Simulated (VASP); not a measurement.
A run of VASP 6.6.1:

Contents of INCAR:

```
SYSTEM = BiSbP2
PREC     = Accurate       ! precision mode
ENCUT    = 520            ! plane-wave cutoff, eV
EDIFF    = 1E-7           ! SCF threshold, eV
ISMEAR   = 0              ! smearing method
SIGMA    = 0.1            ! smearing width, eV
LREAL    = .FALSE.        ! projectors in reciprocal space
LASPH    = .TRUE.         ! aspherical terms in the spheres
NELM     = 100            ! most SCF steps
ALGO     = Normal         ! electronic algorithm
ISIF     = 2              ! what is computed and relaxed
LWAVE    = .FALSE.        ! write WAVECAR
LCHARG   = .FALSE.        ! write CHGCAR
GGA      = PE             ! functional
NBANDS   = 40             ! bands
```

KPOINTS

```
regular mesh
0
G
  6 4 2
  0 0 0
```

The input POSCAR:

```
BiSbP2
1.0
    3.2153755806      0.0560171720      0.1337525076
   -0.1791475113      6.5723813226      0.0035925179
   -0.9960222408     -2.9426854012     11.1750768442
Sb Bi P
2 2 4
Direct
   -0.0023429370      0.2728182576      1.0009203559
    1.0023429370      0.7271817424     -0.0009203559
    0.5982802951      0.7537732005      0.5054123178
    0.4017197049      0.2462267995      0.4945876822
    0.0490166610      0.8465212420      0.2310185004
    0.5498978501      0.6348058958      0.2627225750
    0.4501021499      0.3651941042      0.7372774250
    0.9509833390      0.1534787580      0.7689814996
```

Potentials or basis: VASP PAW PBE potentials, release 64 (Sb, Bi_d, P).

Launch:

```sh
$ cat potpaw_PBE.64/Sb/POTCAR potpaw_PBE.64/Bi_d/POTCAR potpaw_PBE.64/P/POTCAR > POTCAR
$ mpirun -np 1 vasp_std > vasp.out
```

Hardware: 1 thread of Intel Xeon 8259CL, on a shared host.

**Question.** Estimate the wall time of this run.

**Answer.** It took 8.1 min on 1 thread of Intel Xeon 8259CL, with other jobs on the host, peak memory 0.47 GiB. Counts: scf iterations 18, k points 28.
